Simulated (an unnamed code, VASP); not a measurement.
**AlAsC in VASP and in the unnamed code**

The input INCAR:

```
ALGO = Normal
DIPOL = 0.5 0.5 0.300
EDIFF = 1E-6
ENCUT = 520
GGA = RP
GGA_COMPAT = F
IDIPOL = 3
ISIF = 2
ISMEAR = 0
ISPIN = 2
IVDW = 12
LASPH = T
LCHARG = F
LDIPOL = T
LORBIT = 11
LREAL = F
LWAVE = F
MAGMOM = 0 0 2
NBANDS = 17
NELM = 200
NELMDL = -8
PREC = Accurate
SIGMA = 0.05
```

File KPOINTS:

```
k-points
0
Gamma
  9 9 1
```

POSCAR

```
AlAsC
1.0
    4.0381638196      0.0000000000      0.0000000000
   -2.0190819098      3.4971524524      0.0000000000
    0.0000000000      0.0000000000     15.9586387100
Al As C
1 1 1
Direct
    0.3333333333      0.6666666667      0.2793871577
    0.6666666667      0.3333333333      0.2506479451
    0.5555555556      1.5555555556      0.3688683637
```

Input for the unnamed code:

```yaml
crystal:
  lattice:
    - [4.0381638196, 0.0, 0.0]
    - [-2.0190819098, 3.4971524524, 0.0]
    - [0.0, 0.0, 15.95863871]
  atoms:
    - { symbol: Al, position: [0.3333333333, 0.6666666667, 0.2793871577] }
    - { symbol: As, position: [0.6666666667, 0.3333333333, 0.2506479451] }
    - { symbol: C, position: [0.5555555556, 1.5555555556, 0.3688683637], spin: 2.0 }
kpoints:
  mp_grid: { grid: [9, 9, 1] }
hamiltonian:
  xc: rpbe
  pseudopotentials: { kind: nc }
  dispersion: d3bj
scf:
  occupations: { method: gaussian, width: 0.05 }
output:
  forces: true
  eigenvalues: true
magnetization:
  spin_polarized: true
efield:
  axis: 3
  dipole_correction: true
  ramp_width: 0.04
```

Alike in both runs: task single point; functional RPBE; dispersion D3(BJ); k mesh 9 × 9 × 1; occupations gaussian, width 0.05 eV; collinear spin.

```csv
,VASP,unnamed code
version,VASP 6.6.1,unnamed code
potentials or method,"VASP PAW PBE potentials, release 64 (Al, As, C)","scalar-relativistic, plane waves"
plane-wave cutoff (eV),520,1143
valence electrons in the cell,12,22
```

|  | VASP | unnamed code | unnamed code less VASP |
| --- | --- | --- | --- |
| rms of the force components (eV/Å) | 0.820 | 0.799 | -0.0204 |
| net moment per atom (μB) | 0.66 | 0.67 | +0.006 |
| size of the moment on the site where the two differ most (μB) | 0.82 | 0.92 | +0.101 |

VASP's potentials were made for PBE, not for RPBE. Site moments also hang on the region over which each program counts them. Atom by atom the forces differ by 0.024 eV/Å (rms over components). VASP's potentials hold 12 valence electrons a cell and the unnamed code's 22, so a difference there can come from the potentials and not from the codes.

Cost of the runs:

|  | VASP | unnamed code |
| --- | --- | --- |
| wall time | not given | 44 s |
| run on | 1 core | 1 thread |
| processor | Intel Xeon Platinum 8259CL (Skylake/Cascade Lake) | AMD EPYC 9R45 (Zen 5) |
| launch command | `mpirun -np 1 vasp_std > vasp.out` | `dft run input.yaml --threads 1 --pin off --max-ram 3072MiB --backend cpu --events-out ev --progress --plain --runs-dir out` |

Each time is that of a single run on a host shared with other jobs, which can slow it. A time includes anything else that the run computed. The unnamed code was a development build. These times show the scale of the cost.
